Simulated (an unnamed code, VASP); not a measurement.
**One calculation of InSe, two programs**

INCAR

```
PREC = Accurate
ENCUT = 520
EDIFF = 1E-6
ISMEAR = 0
SIGMA = 0.05
LREAL = False
LASPH = True
NELM = 60
ALGO = Normal
ISIF = 2
LWAVE = False
LCHARG = False
LDIPOL = True
IDIPOL = 3
DIPOL = 0.5 0.5 0.500
GGA = PE
IVDW = 12
NBANDS = 48
```

The input KPOINTS:

```
Automatic mesh
0
Gamma
  21 21 1
```

File POSCAR:

```
InSe
1.0
    3.9999993000      0.0000000000      0.0000000000
   -1.9999996500      3.4641010100      0.0000000000
    0.0000000000      0.0000000000     33.6684469717
Se In
4 4
Direct
    0.0000000000      0.0000000000      0.2959069371
    0.0000000000      0.0000000000      0.4562988166
    0.6666666667      0.3333333333      0.5437268022
    0.6666666667      0.3333333333      0.7040706509
    0.6666666667      0.3333333333      0.3347122384
    0.6666666667      0.3333333333      0.4175975819
    0.3333333333      0.6666666666      0.5823754034
    0.3333333333      0.6666666666      0.6652621694
```

Input for the unnamed code:

```yaml
crystal:
  lattice:
    - [3.9999993, 0.0, 0.0]
    - [-1.99999965, 3.46410101, 0.0]
    - [0.0, 0.0, 33.6684469717]
  atoms:
    - { symbol: Se, position: [0.0, 0.0, 0.2959069371] }
    - { symbol: In, position: [0.6666666667, 0.3333333333, 0.3347122384] }
    - { symbol: In, position: [0.6666666667, 0.3333333333, 0.4175975819] }
    - { symbol: Se, position: [0.0, 0.0, 0.4562988166] }
    - { symbol: Se, position: [0.6666666667, 0.3333333333, 0.5437268022] }
    - { symbol: In, position: [0.3333333333, 0.6666666666, 0.5823754034] }
    - { symbol: In, position: [0.3333333333, 0.6666666666, 0.6652621694] }
    - { symbol: Se, position: [0.6666666667, 0.3333333333, 0.7040706509] }
basis:
  ecutwfc: 420.0
  fft_grid_basis: typed
kpoints:
  mp_grid: { grid: [21, 21, 1] }
hamiltonian:
  xc: pbe
  dispersion: d3bj
  pseudopotentials: { kind: paw }
scf:
  occupations: { method: gaussian, width: 0.05 }
output:
  forces: true
  eigenvalues: true
  band_densities:
    - { e_range: [-2.6, -1.8] }
    - { e_range: [-1.8, -1.2] }
    - { e_range: [-1.2, -0.85] }
    - { e_range: [-0.85, 0.0] }
    - { e_range: [0.0, 0.8] }
    - { e_range: [0.8, 1.15] }
    - { e_range: [1.15, 1.75] }
    - { e_range: [1.75, 2.35] }
  band_residual_tolerance: 1.0e-05
  write_potential: true
  elf: true
  write_density: true
  volumetric_format: npy
efield:
  axis: 3
  dipole_correction: true
  ramp_width: 0.04
checkpoint:
  read: start.run
  write: ck
  compress: false
  write_wavefunctions: false
  write_every: 100000
```

Alike in both runs: task single point; functional PBE; dispersion D3(BJ); k mesh 21 × 21 × 1; occupations gaussian, width 0.05 eV; no spin polarisation.

|  | VASP | unnamed code |
| --- | --- | --- |
| version | VASP 6.6.1 | unnamed code |
| potentials or method | VASP PAW PBE potentials, release 64 (Se, In_d) | scalar-relativistic, plane waves, PAW |
| plane-wave cutoff (eV) | 520 | 420 |
| valence electrons in the cell | 76 | 116 |

```tsv
	VASP	unnamed code	unnamed code less VASP
gap on the k mesh at the Fermi level (eV)	1.14	1.15	+0.011
rms of the force components (eV/Å)	0.017	0.009	-0.0084
```

VASP's potentials hold 76 valence electrons a cell and the unnamed code's 116, so a difference there can come from the potentials and not from the codes. The unnamed code's warnings: published levels not confirmed, xc potential rough in thin density.

Cost of the runs:

- unnamed code: 77 s of wall time on 2 threads of an Intel Xeon Platinum 8259CL (Skylake/Cascade Lake), started by `dft run input.yaml --threads 2 --pin off --max-ram 4423MiB --backend cpu --events-out ev --progress --plain --runs-dir out`.

Each run was timed once on a shared host, so it is rough. A run may also have computed things that aren't shown. The unnamed code was a development build. These times show the scale of the cost.
